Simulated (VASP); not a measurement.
# Fe (Im-3m) in VASP: further runs

Fe is run at these levels: PBE; tasks: single point.

All numbers are computed with VASP 6.6.1; they aren't measurements. Logs are shortened: lines on timing, memory, paths and dates and some standing lists are left out, and cuts for length are marked.

### 1 The cell of the first run

Symmetry: Im-3m, No. 229, cubic system. Conventional cell: a = 2.886 Å, b = 2.886 Å, c = 2.886 Å, α = 90.00°, β = 90.00°, γ = 90.00°. Fe (site symmetry m-3m) has 14 Fe at 2.50 to 2.89 Å within 3.3 Å.

### 2 Single point, PBE

INCAR

```
PREC = Accurate
ENCUT = 520
EDIFF = 1E-6
ISMEAR = 0
SIGMA = 0.05
LREAL = F
LASPH = T
NELM = 100
ALGO = Normal
ISIF = 2
LWAVE = F
LCHARG = F
GGA = PE
NBANDS = 10
```

KPOINTS

```
regular mesh
0
Gamma
  22 22 22
```

POSCAR

```
Fe
1.0
   -1.4430000000      1.4430000000      1.4430000000
    1.4430000000     -1.4430000000      1.4430000000
    1.4430000000      1.4430000000     -1.4430000000
Fe
1
Direct
    0.0000000000      0.0000000000      0.0000000000
```

Potentials or basis: VASP PAW PBE potentials, release 64 (Fe).

Started as:

```sh
> cat potpaw_PBE.64/Fe/POTCAR > POTCAR
> mpirun -np 1 vasp_std > vasp.out
```

OUTCAR:

```text
PREC = Accurate
   ENCUT = 520
   EDIFF = 1E-6
   ISMEAR = 0
   LREAL = F
   LASPH = T
   NELM = 100
   ISIF = 2
   GGA = PE

 ion  position               nearest neighbor table
   1  0.000  0.000  0.000-

  LATTYP: Found a body centered cubic cell.
 ALAT       =     2.8860000000

  Lattice vectors:

 A1 = (  -1.4430000000,   1.4430000000,   1.4430000000)
 A2 = (   1.4430000000,  -1.4430000000,   1.4430000000)
 A3 = (   1.4430000000,   1.4430000000,  -1.4430000000)

Analysis of symmetry for initial positions (statically):
=====================================================================
 Subroutine PRICEL returns:
 Original cell was already a primitive cell.

 Routine SETGRP: Setting up the symmetry group for a
 body centered cubic supercell.

 Subroutine GETGRP returns: Found 48 space group operations
 (whereof 48 operations were pure point group operations)
 out of a pool of 48 trial point group operations.

The static configuration has the point symmetry O_h .

Analysis of symmetry for dynamics (positions and initial velocities):
=====================================================================
 Subroutine PRICEL returns:
 Original cell was already a primitive cell.

 Routine SETGRP: Setting up the symmetry group for a
 body centered cubic supercell.

 Subroutine GETGRP returns: Found 48 space group operations
 (whereof 48 operations were pure point group operations)
 out of a pool of 48 trial point group operations.

The dynamic configuration has the point symmetry O_h .

 Subroutine INISYM returns: Found 48 space group operations
 (whereof 48 operations are pure point group operations),
 and found     1 'primitive' translations

----------------------------------------------------------------------------------------

                                     Primitive cell

  volume of cell :      12.0187

  direct lattice vectors                    reciprocal lattice vectors
    -1.443000000  1.443000000  1.443000000     0.000000000  0.346500347  0.346500347
     1.443000000 -1.443000000  1.443000000     0.346500347  0.000000000  0.346500347
     1.443000000  1.443000000 -1.443000000     0.346500347  0.346500347  0.000000000

  length of vectors
     2.499349315  2.499349315  2.499349315     0.490025489  0.490025489  0.490025489

  position of ions in fractional coordinates (direct lattice)
     0.000000000  0.000000000  0.000000000

  ion indices of the primitive-cell ions
[... 73 lines left out ...]
   NELM   =    100;   NELMIN=  2; NELMDL= -5     # of ELM steps
   EDIFF  = 0.1E-05   stopping-criterion for ELM
   LREAL  =      F    real-space projection
   EDIFFG = 0.1E-04   stopping-criterion for IOM
   NSW    =      0    number of steps for IOM
   IBRION =     -1    ionic relax: 0-MD 1-quasi-New 2-CG
   NFREE  =      0    steps in history (QN), initial steepest desc. (CG)
   ISIF   =      2    stress and relaxation
   ISYM   =      2    0-nonsym 1-usesym 2-fastsym
   POTIM  = 0.5000    time-step for ionic-motion
   TEBEG  =    0.0;   TEEND  =   0.0 temperature during run
   PSTRESS=    0.0 pullay stress
   NELECT =       8.0000    total number of electrons
   NUPDOWN=      -1.0000    fix difference up-down
   EMIN   =  10.00;   EMAX   =-10.00  energy-range for DOS
   EFERMI =   0.00;   METHOD = LEGACY
   ISMEAR =     0;   SIGMA  =   0.05  broadening in eV -4-tet -1-fermi 0-gaus
   EFERMI_NEDOS =   21; number of points for ismear=-14 and -15
   IALGO  =     38    algorithm
   IMIX   =      4    mixing-type and parameters
     AMIX     =   0.40;   BMIX     =  1.00
     AMIX_MAG =   1.60;   BMIX_MAG =  1.00
  volume/ion in A,a.u.               =      12.02        81.11
  Fermi-wavevector in a.u.,A,eV,Ry     =   1.429394  2.701162 27.798962  2.043166
  Thomas-Fermi vector in A             =   2.549352
   LORBIT       =      0    0 simple, 1 ext, 2 COOP (PROOUT), +10 PAW based schemes
   GGA     = PE    functional components
   LHFCALC =     F    Hartree Fock is set to
   AEXX    =    0.0000 exact exchange contribution
   IVDW    =     0    specifies the selected vdW correction
   LEPSILON=     F    determine dielectric tensor
   LRPA    =     F    only Hartree local field effects (RPA)
 non-spin polarized calculation
 Gauss-broadening in eV      SIGMA  =   0.05
  energy-cutoff  :      520.00
  volume of cell :       12.02
 maximum number of plane-waves:       336
   NGX =  9   NGY =  9   NGZ =  9

 number of electron       7.9999995 magnetization

 Free energy of the ion-electron system (eV)
  ---------------------------------------------------
  ext. energy  EPLUGINS =         0.00000000
  ---------------------------------------------------
  free energy    TOTEN  =        -7.61758282 eV

  energy without entropy =       -7.61259769  energy(sigma->0) =       -7.61509025

 E-fermi :   5.3092     XC(G=0): -12.8478

 val. band max:        5.3072374251   @ k =   0.1364   0.1364   0.0909
 cond. band min:       5.3093393961   @ k =   0.1364   0.0455   0.0000
 fundamental gap:      0.0021019711
 Fermi energy:         5.3092152566

 k-point     1 :       0.0000    0.0000    0.0000
  band No.  band energies     occupation
      1      -2.7860      2.00000
      2       3.8304      2.00000
      3       3.8304      2.00000
      4       3.8304      2.00000
      5       5.2710      1.71963
      6       5.2711      1.71960
      7      29.6077      0.00000
      8      29.6077      0.00000
      9      29.6077      0.00000
     10      34.4926      0.00000
[... 287 lines left out ...]
 k-point    24 :       0.1364    0.0909    0.0000
  band No.  band energies     occupation
      1      -1.3079      2.00000
      2       3.5078      2.00000
      3       3.6100      2.00000
      4       4.6570      2.00000
      5       4.9888      2.00000
      6       5.3504      0.24420
      7      23.7981      0.00000
      8      25.4219      0.00000
      9      29.1822      0.00000
     10      29.9322      0.00000

 [... further k-points ...]
[... 5 lines left out ...]
  --------------------------------------------------------------------------------------
  -------------------------------------------------------------------------------------
  Total       -2.0147738     -2.0147738     -2.0147738      0.0000000      0.0000000     -0.0000000
  in kB     -268.5826106   -268.5826106   -268.5826106      0.0000000      0.0000000     -0.0000000
  external PRESSURE =    -268.5826106 kB  Pullay stress =       0.0000000 kB

 VOLUME and BASIS-vectors are now :
 -----------------------------------------------------------------------------
  energy-cutoff  :      520.00
  volume of cell :       12.02
      direct lattice vectors                 reciprocal lattice vectors
    -1.443000000  1.443000000  1.443000000     0.000000000  0.346500347  0.346500347
     1.443000000 -1.443000000  1.443000000     0.346500347  0.000000000  0.346500347
     1.443000000  1.443000000 -1.443000000     0.346500347  0.346500347  0.000000000

 POSITION                                       TOTAL-FORCE (eV/Angst)
 -----------------------------------------------------------------------------------
      0.00000      0.00000      0.00000         0.000000     -0.000000      0.000000
 -----------------------------------------------------------------------------------
    total drift:                                0.000000     -0.000000      0.000000

  FREE ENERGIE OF THE ION-ELECTRON SYSTEM (eV)
  ---------------------------------------------------
  free  energy   TOTEN  =        -7.6175828157 eV

  energy  without entropy=       -7.6125976888  energy(sigma->0) =       -7.61509025
```

stdout:

```text
POSCAR found type information on POSCAR Fe
 POSCAR found :  1 types and       1 ions
 scaLAPACK will be used
 LDA part: xc-table for (Slater+PW92), standard interpolation
 POSCAR, INCAR and KPOINTS ok, starting setup
 FFT: planning ... GRIDC
 FFT: planning ... GRID_SOFT
 FFT: planning ... GRID
 WAVECAR not read
 entering main loop
```

Run time: 27 s. Hardware: 1 thread of AMD EPYC 7R13 (Zen 3), shared host; peak memory 0.13 GiB.

What came out:

| Item | Value |
| --- | --- |
| Free energy | -7.6176 eV |
| Pressure | -26.9 GPa |
| Band gap on the k mesh | zero (band 4 reaches 6.15 eV, above the bottom of band 5 at 4.44 eV) |

Caveat: the run has no spin polarisation.

### 3 Single point, PBE (volume scaled by 0.980)

INCAR

```
PREC     = Accurate       # precision mode
ENCUT    = 600            # plane-wave cutoff, eV
EDIFF    = 1E-6           # SCF threshold, eV
ISMEAR   = 0              # smearing method
SIGMA    = 0.05           # smearing width, eV
LREAL    = False          # projectors in reciprocal space
LASPH    = True           # aspherical terms in the spheres
NELM     = 120            # most SCF steps
ALGO     = Normal         # electronic algorithm
ISIF     = 2              # what is computed and relaxed
LWAVE    = False          # write WAVECAR
LCHARG   = False          # write CHGCAR
GGA      = PE             # functional
NBANDS   = 14             # bands
GGA_COMPAT= False
```

KPOINTS

```
Automatic mesh
0
Gamma
  22 22 22
```

POSCAR

```
Fe
1.0
   -1.3697016121      1.3697016121      1.3697016121
    1.3697016121     -1.3697016121      1.3697016121
    1.3697016121      1.3697016121     -1.3697016121
Fe
1
Direct
    0.0000000000      0.0000000000      0.0000000000
```

Potentials or basis: VASP PAW PBE potentials, release 64 (Fe_sv).

Started as:

```sh
> cat potpaw_PBE.64/Fe_sv/POTCAR > POTCAR
> mpirun -np 1 vasp_std > vasp.out
```

OUTCAR:

```text
PREC = Accurate
   ENCUT = 600
   EDIFF = 1E-6
   ISMEAR = 0
   LREAL = False
   LASPH = True
   NELM = 120
   ISIF = 2
   GGA = PE

 ion  position               nearest neighbor table
   1  0.000  0.000  0.000-

  LATTYP: Found a body centered cubic cell.
 ALAT       =     2.7394032242

  Lattice vectors:

 A1 = (  -1.3697016121,   1.3697016121,   1.3697016121)
 A2 = (   1.3697016121,  -1.3697016121,   1.3697016121)
 A3 = (   1.3697016121,   1.3697016121,  -1.3697016121)

Analysis of symmetry for initial positions (statically):
=====================================================================
 Subroutine PRICEL returns:
 Original cell was already a primitive cell.

 Routine SETGRP: Setting up the symmetry group for a
 body centered cubic supercell.

 Subroutine GETGRP returns: Found 48 space group operations
 (whereof 48 operations were pure point group operations)
 out of a pool of 48 trial point group operations.

The static configuration has the point symmetry O_h .

Analysis of symmetry for dynamics (positions and initial velocities):
=====================================================================
 Subroutine PRICEL returns:
 Original cell was already a primitive cell.

 Routine SETGRP: Setting up the symmetry group for a
 body centered cubic supercell.

 Subroutine GETGRP returns: Found 48 space group operations
 (whereof 48 operations were pure point group operations)
 out of a pool of 48 trial point group operations.

The dynamic configuration has the point symmetry O_h .

 Subroutine INISYM returns: Found 48 space group operations
 (whereof 48 operations are pure point group operations),
 and found     1 'primitive' translations

----------------------------------------------------------------------------------------

                                     Primitive cell

  volume of cell :      10.2787

  direct lattice vectors                    reciprocal lattice vectors
    -1.369701612  1.369701612  1.369701612     0.000000000  0.365043011  0.365043011
     1.369701612 -1.369701612  1.369701612     0.365043011  0.000000000  0.365043011
     1.369701612  1.369701612 -1.369701612     0.365043011  0.365043011  0.000000000

  length of vectors
     2.372392783  2.372392783  2.372392783     0.516248776  0.516248776  0.516248776

  position of ions in fractional coordinates (direct lattice)
     0.000000000  0.000000000  0.000000000

  ion indices of the primitive-cell ions
   primitive index   ion index
                 1           1

----------------------------------------------------------------------------------------

 KPOINTS: Automatic mesh

Automatic generation of k-mesh.
 Grid dimensions read from file:
 generate k-points for:   22   22   22

 Generating k-lattice:

  Cartesian coordinates                     Fractional coordinates (reciprocal lattice)
     0.000000000  0.016592864  0.016592864     0.045454545  0.000000000  0.000000000
     0.016592864  0.000000000  0.016592864     0.000000000  0.045454545  0.000000000
     0.016592864  0.016592864  0.000000000     0.000000000  0.000000000  0.045454545

  Length of vectors
     0.023465853  0.023465853  0.023465853

  Shift w.r.t. Gamma in fractional coordinates (k-lattice)
     0.000000000  0.000000000  0.000000000

 Subroutine IBZKPT returns following result:
 ===========================================

 Found    328 irreducible k-points:

 Following reciprocal coordinates:
            Coordinates               Weight
  0.000000  0.000000  0.000000      1.000000
  0.045455  0.000000  0.000000     12.000000
  0.090909  0.000000  0.000000     12.000000
  0.136364  0.000000  0.000000     12.000000
  0.181818  0.000000  0.000000     12.000000
  0.227273  0.000000  0.000000     12.000000
[... 16 lines left out ...]
  0.090909  0.090909  0.000000     24.000000
  0.136364  0.090909  0.000000     48.000000
 [... further k-points ...]
   k-points           NKPTS =    328   k-points in BZ     NKDIM =    328   number of bands    NBANDS=     14
   number of dos      NEDOS =    301   number of ions     NIONS =      1
   total plane-waves  NPLWV =   8000
   dimension x,y,z NGX =    20 NGY =   20 NGZ =   20
   dimension x,y,z NGXF=    40 NGYF=   40 NGZF=   40
   ions per type =               1
   NGX,Y,Z   is equivalent  to a cutoff of  14.02, 14.02, 14.02 a.u.
   NGXF,Y,Z  is equivalent  to a cutoff of  28.03, 28.03, 28.03 a.u.
 SYSTEM =  unknown system
   PREC   = accura    normal or accurate (medium, high low for compatibility)
   ISTART =      0    job   : 0-new  1-cont  2-samecut
   ICHARG =      2    charge: 1-file 2-atom 10-const
   ISPIN  =      1    spin polarized calculation?
   LNONCOLLINEAR =      F non collinear calculations
   LSORBIT =      F    spin-orbit coupling
   LASPH  =      T    aspherical Exc in radial PAW
   ENCUT  =  600.0 eV  44.10 Ry    6.64 a.u.   4.74  4.74  4.74*2*pi/ulx,y,z
   NELM   =    120;   NELMIN=  2; NELMDL= -5     # of ELM steps
   EDIFF  = 0.1E-05   stopping-criterion for ELM
   LREAL  =      F    real-space projection
   EDIFFG = 0.1E-04   stopping-criterion for IOM
   NSW    =      0    number of steps for IOM
   IBRION =     -1    ionic relax: 0-MD 1-quasi-New 2-CG
   NFREE  =      0    steps in history (QN), initial steepest desc. (CG)
   ISIF   =      2    stress and relaxation
   ISYM   =      2    0-nonsym 1-usesym 2-fastsym
   POTIM  = 0.5000    time-step for ionic-motion
   TEBEG  =    0.0;   TEEND  =   0.0 temperature during run
   PSTRESS=    0.0 pullay stress
   NELECT =      16.0000    total number of electrons
   NUPDOWN=      -1.0000    fix difference up-down
   EMIN   =  10.00;   EMAX   =-10.00  energy-range for DOS
   EFERMI =   0.00;   METHOD = LEGACY
   ISMEAR =     0;   SIGMA  =   0.05  broadening in eV -4-tet -1-fermi 0-gaus
   EFERMI_NEDOS =   21; number of points for ismear=-14 and -15
   IALGO  =     38    algorithm
   IMIX   =      4    mixing-type and parameters
     AMIX     =   0.40;   BMIX     =  1.00
     AMIX_MAG =   1.60;   BMIX_MAG =  1.00
  volume/ion in A,a.u.               =      10.28        69.36
  Fermi-wavevector in a.u.,A,eV,Ry     =   1.897298  3.585373 48.977427  3.599739
  Thomas-Fermi vector in A             =   2.937120
   LORBIT       =      0    0 simple, 1 ext, 2 COOP (PROOUT), +10 PAW based schemes
   GGA     = PE    functional components
   LHFCALC =     F    Hartree Fock is set to
   AEXX    =    0.0000 exact exchange contribution
   IVDW    =     0    specifies the selected vdW correction
   LEPSILON=     F    determine dielectric tensor
   LRPA    =     F    only Hartree local field effects (RPA)
 non-spin polarized calculation
 Gauss-broadening in eV      SIGMA  =   0.05
  energy-cutoff  :      600.00
  volume of cell :       10.28
 maximum number of plane-waves:       370
   NGX =  9   NGY =  9   NGZ =  9

 number of electron      16.0000018 magnetization

 Free energy of the ion-electron system (eV)
  ---------------------------------------------------
  ext. energy  EPLUGINS =         0.00000000
  ---------------------------------------------------
  free energy    TOTEN  =        -7.88252074 eV

  energy without entropy =       -7.87863960  energy(sigma->0) =       -7.88058017

 E-fermi :  13.9355     XC(G=0): -14.3805

 val. band max:       13.9340861697   @ k =   0.1818   0.0455   0.0455
 cond. band min:      13.9359704219   @ k =  -0.1818   0.3182   0.0455
 fundamental gap:      0.0018842522
 Fermi energy:        13.9354872926

 k-point     1 :       0.0000    0.0000    0.0000
  band No.  band energies     occupation
      1     -73.3636      2.00000
      2     -39.0599      2.00000
      3     -39.0599      2.00000
      4     -39.0599      2.00000
      5       4.8253      2.00000
      6      12.0710      2.00000
      7      12.0710      2.00000
      8      12.0710      2.00000
      9      13.8794      1.88727
     10      13.8794      1.88727
     11      39.0969      0.00000
     12      39.0969      0.00000
     13      39.0969      0.00000
     14      45.5091      0.00000
[... 375 lines left out ...]
 k-point    24 :       0.1364    0.0909    0.0000
  band No.  band energies     occupation
      1     -73.3216      2.00000
      2     -39.2675      2.00000
      3     -39.1166      2.00000
      4     -39.0775      2.00000
      5       6.4741      2.00000
      6      11.6517      2.00000
      7      11.7751      2.00000
      8      13.1105      2.00000
      9      13.5082      2.00000
     10      13.9846      0.16503
     11      33.9401      0.00000
     12      35.6561      0.00000
     13      39.7625      0.00000
     14      40.7874      0.00000

 [... further k-points ...]
[... 5 lines left out ...]
  --------------------------------------------------------------------------------------
  -------------------------------------------------------------------------------------
  Total        0.1012169      0.1012169      0.1012169     -0.0000000      0.0000000     -0.0000000
  in kB       15.7770506     15.7770506     15.7770506     -0.0000000      0.0000000     -0.0000000
  external PRESSURE =      15.7770506 kB  Pullay stress =       0.0000000 kB

 VOLUME and BASIS-vectors are now :
 -----------------------------------------------------------------------------
  energy-cutoff  :      600.00
  volume of cell :       10.28
      direct lattice vectors                 reciprocal lattice vectors
    -1.369701612  1.369701612  1.369701612     0.000000000  0.365043011  0.365043011
     1.369701612 -1.369701612  1.369701612     0.365043011  0.000000000  0.365043011
     1.369701612  1.369701612 -1.369701612     0.365043011  0.365043011  0.000000000

 POSITION                                       TOTAL-FORCE (eV/Angst)
 -----------------------------------------------------------------------------------
      0.00000      0.00000      0.00000        -0.000000      0.000000     -0.000000
 -----------------------------------------------------------------------------------
    total drift:                                0.000000     -0.000000      0.000000

  FREE ENERGIE OF THE ION-ELECTRON SYSTEM (eV)
  ---------------------------------------------------
  free  energy   TOTEN  =        -7.8825207409 eV

  energy  without entropy=       -7.8786395955  energy(sigma->0) =       -7.88058017
```

Wall time 28 s (1 thread of Intel Xeon Platinum 8488C (Sapphire Rapids), shared host); peak memory 0.16 GiB.

What came out:

```
Free energy            : -7.8825 eV
Pressure               : 1.6 GPa
Band gap on the k mesh : zero (band 8 reaches 15.01 eV, above the bottom of band 9 at 12.81 eV)
```

Caveat: the run has no spin polarisation. Spin polarisation is off, so any magnetic state and its effect on volume and gap are missing.
